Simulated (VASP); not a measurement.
# Cl (Fm-3m) in VASP: single point with PBEsol

Aim: the single point of Cl with PBEsol.

Everything below comes from runs of VASP 6.6.1. Logs are shortened: lines on timing, memory, paths and dates and some standing lists are left out, and cuts for length are marked.

**1. The cell of the first run**

Symmetry: Fm-3m, No. 225, cubic system. Conventional cell: a = 6.439 Å, b = 6.439 Å, c = 6.439 Å, α = 90.00°, β = 90.00°, γ = 90.00°.

**2. Single point, PBEsol**

INCAR reads:

```
PREC = Accurate
ENCUT = 500
EDIFF = 1E-6
ISMEAR = -1
SIGMA = 0.1
LREAL = F
LASPH = T
NELM = 120
ALGO = Normal
ISIF = 2
LWAVE = F
LCHARG = F
GGA = PS
NBANDS = 10
GGA_COMPAT = F
```

KPOINTS reads:

```
Automatic mesh
0
Gamma
  6 6 6
```

POSCAR reads:

```
Cl
1.0
    0.0000000000      3.2195507600      3.2195507600
    3.2195507600      0.0000000000      3.2195507600
    3.2195507600      3.2195507600      0.0000000000
Cl
1
Direct
    0.5000000000      0.5000000000      0.5000000000
```

Potentials or basis: VASP PAW PBE potentials, release 64 (Cl).

Run with:

```sh
> cat potpaw_PBE.64/Cl/POTCAR > POTCAR
> mpirun -np 1 vasp_std > vasp.out
```

OUTCAR:

```text
PREC = Accurate
   ENCUT = 500
   EDIFF = 1E-6
   ISMEAR = -1
   LREAL = F
   LASPH = T
   NELM = 120
   ISIF = 2
   GGA = PS

 ion  position               nearest neighbor table
   1  0.500  0.500  0.500-

  LATTYP: Found a face centered cubic cell.
 ALAT       =     6.4391015200

  Lattice vectors:

 A1 = (   0.0000000000,   3.2195507600,   3.2195507600)
 A2 = (   3.2195507600,   0.0000000000,   3.2195507600)
 A3 = (   3.2195507600,   3.2195507600,   0.0000000000)

Analysis of symmetry for initial positions (statically):
=====================================================================
 Subroutine PRICEL returns:
 Original cell was already a primitive cell.

 Routine SETGRP: Setting up the symmetry group for a
 face centered cubic supercell.

 Subroutine GETGRP returns: Found 48 space group operations
 (whereof 48 operations were pure point group operations)
 out of a pool of 48 trial point group operations.

The static configuration has the point symmetry O_h .

Analysis of symmetry for dynamics (positions and initial velocities):
=====================================================================
 Subroutine PRICEL returns:
 Original cell was already a primitive cell.

 Routine SETGRP: Setting up the symmetry group for a
 face centered cubic supercell.

 Subroutine GETGRP returns: Found 48 space group operations
 (whereof 48 operations were pure point group operations)
 out of a pool of 48 trial point group operations.

The dynamic configuration has the point symmetry O_h .

 Subroutine INISYM returns: Found 48 space group operations
 (whereof 48 operations are pure point group operations),
 and found     1 'primitive' translations

----------------------------------------------------------------------------------------

                                     Primitive cell

  volume of cell :      66.7446

  direct lattice vectors                    reciprocal lattice vectors
     0.000000000  3.219550760  3.219550760    -0.155301170  0.155301170  0.155301170
     3.219550760  0.000000000  3.219550760     0.155301170 -0.155301170  0.155301170
     3.219550760  3.219550760  0.000000000     0.155301170  0.155301170 -0.155301170

  length of vectors
     4.553132350  4.553132350  4.553132350     0.268989517  0.268989517  0.268989517

  position of ions in fractional coordinates (direct lattice)
     0.500000000  0.500000000  0.500000000
[... 69 lines left out ...]
   EDIFFG = 0.1E-04   stopping-criterion for IOM
   NSW    =      0    number of steps for IOM
   IBRION =     -1    ionic relax: 0-MD 1-quasi-New 2-CG
   NFREE  =      0    steps in history (QN), initial steepest desc. (CG)
   ISIF   =      2    stress and relaxation
   ISYM   =      2    0-nonsym 1-usesym 2-fastsym
   POTIM  = 0.5000    time-step for ionic-motion
   TEBEG  =    0.0;   TEEND  =   0.0 temperature during run
   PSTRESS=    0.0 pullay stress
   NELECT =       7.0000    total number of electrons
   NUPDOWN=      -1.0000    fix difference up-down
   EMIN   =  10.00;   EMAX   =-10.00  energy-range for DOS
   EFERMI =   0.00;   METHOD = LEGACY
   ISMEAR =    -1;   SIGMA  =   0.10  broadening in eV -4-tet -1-fermi 0-gaus
   EFERMI_NEDOS =   21; number of points for ismear=-14 and -15
   IALGO  =     38    algorithm
   IMIX   =      4    mixing-type and parameters
     AMIX     =   0.40;   BMIX     =  1.00
     AMIX_MAG =   1.60;   BMIX_MAG =  1.00
  volume/ion in A,a.u.               =      66.74       450.41
  Fermi-wavevector in a.u.,A,eV,Ry     =   0.772032  1.458930  8.109537  0.596034
  Thomas-Fermi vector in A             =   1.873578
   LORBIT       =      0    0 simple, 1 ext, 2 COOP (PROOUT), +10 PAW based schemes
   GGA     = PS    functional components
   LHFCALC =     F    Hartree Fock is set to
   AEXX    =    0.0000 exact exchange contribution
   IVDW    =     0    specifies the selected vdW correction
   LEPSILON=     F    determine dielectric tensor
   LRPA    =     F    only Hartree local field effects (RPA)
 non-spin polarized calculation
  energy-cutoff  :      500.00
  volume of cell :       66.74
 maximum number of plane-waves:      1711
 NGX is ok and might be reduce to    36
   NGX = 17   NGY = 17   NGZ = 17

 number of electron       6.9999999 magnetization

 Free energy of the ion-electron system (eV)
  ---------------------------------------------------
  ext. energy  EPLUGINS =         0.00000000
  ---------------------------------------------------
  free energy    TOTEN  =        -0.37447905 eV

  energy without entropy =       -0.14887072  energy(sigma->0) =       -0.26167488

 E-fermi :  -5.5722     XC(G=0):  -4.9455

 val. band max:       -5.5848220045   @ k =   0.1667   0.0000   0.0000
 cond. band min:      -5.5688896680   @ k =   0.0000   0.0000   0.0000
 fundamental gap:      0.0159323365
 Fermi energy:        -5.5721822111

 k-point     1 :       0.0000    0.0000    0.0000
  band No.  band energies     occupation
      1     -17.9101      2.00000
      2      -5.5689      0.98354
      3      -5.5689      0.98354
      4      -5.5689      0.98354
      5       1.3532      0.00000
      6       7.3351      0.00000
      7       7.3351      0.00000
      8       7.3351      0.00000
      9       9.0584      0.00000
     10       9.0584      0.00000
[... 183 lines left out ...]
 k-point    16 :      -0.3333    0.5000    0.1667
  band No.  band energies     occupation
      1     -17.8397      2.00000
      2      -5.9895      1.96966
      3      -5.8316      1.86099
      4      -5.7595      1.73372
      5       4.3689      0.00000
      6       5.2751      0.00000
      7       5.6018      0.00000
      8       7.2946      0.00000
      9       9.6628      0.00000
     10      10.4977      0.00000

------------------------ aborting loop because EDIFF is reached ----------------------------------------

  FORCE on cell =-STRESS in cart. coord.  units (eV):
  Direction    XX          YY          ZZ          XY          YZ          ZX
  --------------------------------------------------------------------------------------
  -------------------------------------------------------------------------------------
  Total       -0.2948916     -0.2948916     -0.2948916     -0.0000000     -0.0000000     -0.0000000
  in kB       -7.0787591     -7.0787591     -7.0787591     -0.0000000     -0.0000000     -0.0000000
  external PRESSURE =      -7.0787591 kB  Pullay stress =       0.0000000 kB

 VOLUME and BASIS-vectors are now :
 -----------------------------------------------------------------------------
  energy-cutoff  :      500.00
  volume of cell :       66.74
      direct lattice vectors                 reciprocal lattice vectors
     0.000000000  3.219550760  3.219550760    -0.155301170  0.155301170  0.155301170
     3.219550760  0.000000000  3.219550760     0.155301170 -0.155301170  0.155301170
     3.219550760  3.219550760  0.000000000     0.155301170  0.155301170 -0.155301170

 POSITION                                       TOTAL-FORCE (eV/Angst)
 -----------------------------------------------------------------------------------
      3.21955      3.21955      3.21955        -0.000000     -0.000000     -0.000000
 -----------------------------------------------------------------------------------
    total drift:                                0.000000      0.000000      0.000000

  FREE ENERGIE OF THE ION-ELECTRON SYSTEM (eV)
  ---------------------------------------------------
  free  energy   TOTEN  =        -0.3744790469 eV

  energy  without entropy=       -0.1488707220  energy(sigma->0) =       -0.26167488
```

stdout:

```text
POSCAR found type information on POSCAR Cl
 POSCAR found :  1 types and       1 ions
 scaLAPACK will be used
 -----------------------------------------------------------------------------
|                                                                             |
|                                                                             |
|     You enforced a specific xc type in the INCAR file but a different       |
|     I HOPE YOU KNOW WHAT YOU ARE DOING!                                     |
|                                                                             |
 -----------------------------------------------------------------------------

 LDA part: xc-table for (Slater+PW92), standard interpolation
 POSCAR, INCAR and KPOINTS ok, starting setup
 FFT: planning ... GRIDC
 FFT: planning ... GRID_SOFT
 FFT: planning ... GRID
 WAVECAR not read
 entering main loop
```

It took 10 s on 1 thread of Intel Xeon Platinum 8488C (Sapphire Rapids), shared host; peak memory 0.19 GiB.

What came out:

```yaml
Free_energy: -0.3745 eV
Pressure: -0.7 GPa
Band_gap_on_the_k_mesh: zero (an odd number of electrons rules out a gap without spin polarisation)
```

Caveat: the atoms stand far beyond bonding distance, and open shells without spin polarisation read as a metal; the PAW data sets were made with another functional, which shifts forces and pressure a little; an odd number of electrons without spin polarisation forces a metal; a magnetic or distorted state may lie lower.
